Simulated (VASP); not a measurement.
# Al25N24 (a cell with a defect) in VASP: a series of runs, part 2 of 2

VASP 6.6.1. The steps go on from the part before.

**3. Relaxation of the atoms, PBE (with an interstitial atom)**

File INCAR:

```
  ALGO = Normal
  EDIFF = 1E-6
  EDIFFG = -0.025
  ENCUT = 520
  GGA = PE
  IBRION = 2
  ISIF = 2
  ISMEAR = 0
  LASPH = T
  LCHARG = F
  LREAL = Auto
  LUSENCCL = F
  LWAVE = F
  NELECT = 192.0
  NELM = 100
  NSW = 65
  PREC = Accurate
  SIGMA = 0.01
```

File KPOINTS:

```
Automatic mesh
0
Gamma
  2 2 2
  0.5 0.5 0.5
```

File POSCAR:

```
Al25N24
1.0
    3.1302084199     -5.4216800216      5.0180433219
    3.1302084199      5.4216800216      5.0180433219
   -6.2604168399      0.0000000000      5.0180433219
Al N
25 24
Direct
    0.6644341819      0.3346723157      0.5039767960
    0.9968604842      0.6632147675      0.8258607156
    0.3346723157      0.5039767960      0.6644341819
    0.8324411456      0.4942465039      0.1670589609
    0.1771305608      0.3609734003      0.9945368272
    0.5039767960      0.6644341819      0.3346723157
    0.8258607156      0.9968604842      0.6632147675
    0.1670589609      0.8324411456      0.4942465039
    0.4942465039      0.1670589609      0.8324411456
    0.6632147675      0.8258607156      0.9968604842
    0.9945368272      0.1771305608      0.3609734003
    0.3609734003      0.9945368272      0.1771305608
    0.6649478247      0.4994817858      0.8323340020
    0.9844148339      0.8117163738      0.1543685728
    0.3359515982      0.6690586036      0.9989473743
    0.8323340020      0.6649478247      0.4994817858
    0.1698682103      0.5022307177      0.3356226559
    0.4994817858      0.8323340020      0.6649478247
    0.8117163738      0.1543685728      0.9844148339
    0.1543685728      0.9844148339      0.8117163738
    0.5022307177      0.3356226559      0.1698682103
    0.6690586036      0.9989473743      0.3359515982
    0.9989473743      0.3359515982      0.6690586036
    0.3356226559      0.1698682103      0.5022307177
    0.0847729549      0.0847729549      0.0847729549
    0.7939807104      0.4612631207      0.6286884945
    0.1272792758      0.7833986331      0.9541268224
    0.4612631207      0.6286884945      0.7939807104
    0.9603418085      0.6195341228      0.2949193910
    0.2990710341      0.4662956775      0.1310739729
    0.6286884945      0.7939807104      0.4612631207
    0.9541268224      0.1272792758      0.7833986331
    0.2949193910      0.9603418085      0.6195341228
    0.6195341228      0.2949193910      0.9603418085
    0.7833986331      0.9541268224      0.1272792758
    0.1310739729      0.2990710341      0.4662956775
    0.4662956775      0.1310739729      0.2990710341
    0.4586312900      0.2958892621      0.6301786280
    0.7961183801      0.6226908661      0.9613229442
    0.1283259004      0.4624633823      0.7892954844
    0.6301786280      0.4586312900      0.2958892621
    0.9690631915      0.2876504787      0.1287194049
    0.2958892621      0.6301786280      0.4586312900
    0.6226908661      0.9613229442      0.7961183801
    0.9613229442      0.7961183801      0.6226908661
    0.2876504787      0.1287194049      0.9690631915
    0.4624633823      0.7892954844      0.1283259004
    0.7892954844      0.1283259004      0.4624633823
    0.1287194049      0.9690631915      0.2876504787
```

Potentials or basis: VASP PAW PBE potentials, release 64 (Al, N).

Launch:

```sh
$ cat potpaw_PBE.64/Al/POTCAR potpaw_PBE.64/N/POTCAR > POTCAR
$ mpirun -np 1 vasp_std > vasp.out
```

It took 9.6 min on 1 × NVIDIA H100 80GB with 1 thread of AMD EPYC 7R13 (Zen 3), shared host; peak memory 1.4 GiB.

The run converged. Its results:

```
Free energy                  : -382.2257 eV
Energy gained by relaxing    : 25.2 meV/atom
Ionic steps                  : 22
Largest force after relaxing : 0.014 eV/Å
```

Forces on the atoms (eV/Å):
```
Al  -0.007  0.005  0.004
Al   0.008 -0.008 -0.004
Al   0.008  0.004  0.004
Al   0.002 -0.003 -0.002
Al  -0.002 -0.001 -0.003
Al  -0.001 -0.008  0.004
Al   0.003  0.011 -0.004
Al   0.002  0.003 -0.002
Al  -0.004  0.000 -0.002
Al  -0.011 -0.003 -0.004
Al   0.002 -0.001 -0.003
Al   0.001  0.002 -0.003
Al   0.002  0.001  0.001
Al   0.009  0.004 -0.008
Al   0.000 -0.003  0.001
Al  -0.002  0.001  0.001
Al   0.000  0.003  0.001
Al   0.000 -0.003  0.001
Al  -0.001 -0.010 -0.008
Al  -0.008  0.006 -0.008
Al   0.003 -0.001  0.001
Al  -0.003  0.002  0.001
Al   0.003  0.002  0.001
Al  -0.003 -0.002  0.001
Al   0.000  0.000  0.004
N    0.003  0.003  0.005
N    0.000 -0.008  0.002
N    0.001 -0.004  0.005
N   -0.006 -0.006 -0.009
N   -0.008 -0.007  0.006
N   -0.004  0.001  0.005
N    0.007  0.004  0.002
N    0.008 -0.003 -0.009
N   -0.002  0.008 -0.009
N   -0.007  0.004  0.002
N    0.010 -0.003  0.006
N   -0.002  0.010  0.006
N   -0.009  0.003 -0.006
N    0.007 -0.005  0.001
N    0.002  0.000  0.014
N    0.002 -0.009 -0.006
N    0.003 -0.006 -0.004
N    0.007  0.007 -0.006
N   -0.007 -0.004  0.001
N    0.000  0.008  0.001
N   -0.007  0.000 -0.004
N   -0.001 -0.002  0.014
N   -0.001  0.002  0.014
N    0.003  0.006 -0.004
```

The path:
| step | energy change (eV) | largest force (eV/Å) | pressure (GPa) |
| --- | --- | --- | --- |
| 1 | 0.0000 | 2.0621 | -5.57 |
| 2 | -0.1642 | 2.6688 | -5.05 |
| 3 | -0.4844 | 1.2234 | -5.46 |
| 4 | -0.7392 | 1.1240 | -5.90 |
| 5 | -0.7805 | 1.0897 | -6.11 |
| 6 | -0.9766 | 0.9302 | -6.56 |
| 7 | -1.0347 | 0.7754 | -6.91 |
| 8 | -1.1589 | 0.3547 | -7.25 |
| 9 | -1.1599 | 0.3780 | -7.28 |
| 10 | -1.2024 | 0.3011 | -7.33 |
| 11 | -1.2040 | 0.2272 | -7.33 |
| 12 | -1.2207 | 0.1688 | -7.39 |
| 13 | -1.2207 | 0.1912 | -7.39 |
| 14 | -1.2293 | 0.1007 | -7.40 |
| 15 | -1.2293 | 0.1028 | -7.40 |
| 16 | -1.2339 | 0.0472 | -7.41 |
| 17 | -1.2341 | 0.0521 | -7.42 |
| 18 | -1.2355 | 0.0646 | -7.41 |
| 19 | -1.2355 | 0.0550 | -7.41 |
| 20 | -1.2361 | 0.0422 | -7.42 |
| 21 | -1.2361 | 0.0319 | -7.42 |
| 22 | -1.2364 | 0.0137 | -7.42 |

Final structure:
```cif
data_structure
_symmetry_space_group_name_H-M 'P 1'
_symmetry_Int_Tables_number 1
_cell_length_a 8.0233
_cell_length_b 8.0233
_cell_length_c 8.0233
_cell_angle_alpha 85.023
_cell_angle_beta 85.023
_cell_angle_gamma 85.023
_cell_volume 510.97
loop_
_atom_site_label
_atom_site_type_symbol
_atom_site_fract_x
_atom_site_fract_y
_atom_site_fract_z
_atom_site_occupancy
Al1 Al 0.66582 0.33518 0.50593 1
Al2 Al 0.99892 0.66876 0.83086 1
Al3 Al 0.33518 0.50593 0.66582 1
Al4 Al 0.83036 0.48779 0.16880 1
Al5 Al 0.17136 0.35174 0.99670 1
Al6 Al 0.50593 0.66582 0.33518 1
Al7 Al 0.83086 0.99892 0.66876 1
Al8 Al 0.16880 0.83036 0.48779 1
Al9 Al 0.48779 0.16879 0.83036 1
Al10 Al 0.66876 0.83086 0.99892 1
Al11 Al 0.99670 0.17136 0.35174 1
Al12 Al 0.35174 0.99670 0.17136 1
Al13 Al 0.66236 0.50628 0.83440 1
Al14 Al 0.98556 0.79549 0.17138 1
Al15 Al 0.33601 0.67319 0.00187 1
Al16 Al 0.83440 0.66236 0.50628 1
Al17 Al 0.17130 0.49571 0.33978 1
Al18 Al 0.50628 0.83440 0.66236 1
Al19 Al 0.79549 0.17138 0.98556 1
Al20 Al 0.17138 0.98556 0.79549 1
Al21 Al 0.49571 0.33978 0.17130 1
Al22 Al 0.67319 0.00187 0.33601 1
Al23 Al 0.00187 0.33601 0.67319 1
Al24 Al 0.33978 0.17130 0.49571 1
Al25 Al 0.06130 0.06130 0.06130 1
N1 N 0.79449 0.45915 0.63533 1
N2 N 0.12333 0.80648 0.96324 1
N3 N 0.45915 0.63533 0.79449 1
N4 N 0.95859 0.60580 0.30322 1
N5 N 0.29144 0.46747 0.12963 1
N6 N 0.63533 0.79449 0.45915 1
N7 N 0.96324 0.12333 0.80648 1
N8 N 0.30322 0.95859 0.60580 1
N9 N 0.60580 0.30322 0.95859 1
N10 N 0.80648 0.96324 0.12333 1
N11 N 0.12963 0.29144 0.46747 1
N12 N 0.46747 0.12963 0.29144 1
N13 N 0.45747 0.29700 0.62802 1
N14 N 0.79865 0.62551 0.96602 1
N15 N 0.12921 0.46728 0.79353 1
N16 N 0.62802 0.45747 0.29700 1
N17 N 0.96274 0.27690 0.12211 1
N18 N 0.29700 0.62802 0.45747 1
N19 N 0.62551 0.96602 0.79865 1
N20 N 0.96602 0.79865 0.62551 1
N21 N 0.27690 0.12211 0.96274 1
N22 N 0.46728 0.79353 0.12921 1
N23 N 0.79353 0.12921 0.46728 1
N24 N 0.12211 0.96274 0.27690 1
```

Levels at points of the mesh, in eV from the Fermi level:
| k point | band 93 | band 94 | band 95 | band 96 | band 97 | band 98 | band 99 | band 100 |
| --- | --- | --- | --- | --- | --- | --- | --- | --- |
| (0.25, 0.25, 0.25) | -0.42 | -0.38 | -0.23 | -0.23 | 4.62 | 4.89 | 5.00 | 5.01 |

Caveat: the cell carries a net charge on a neutralising background, which shifts energy and pressure; the cell differs from its parent crystal (with an interstitial atom); the cell is charged against a uniform background, so pressure and absolute levels hang on convention.
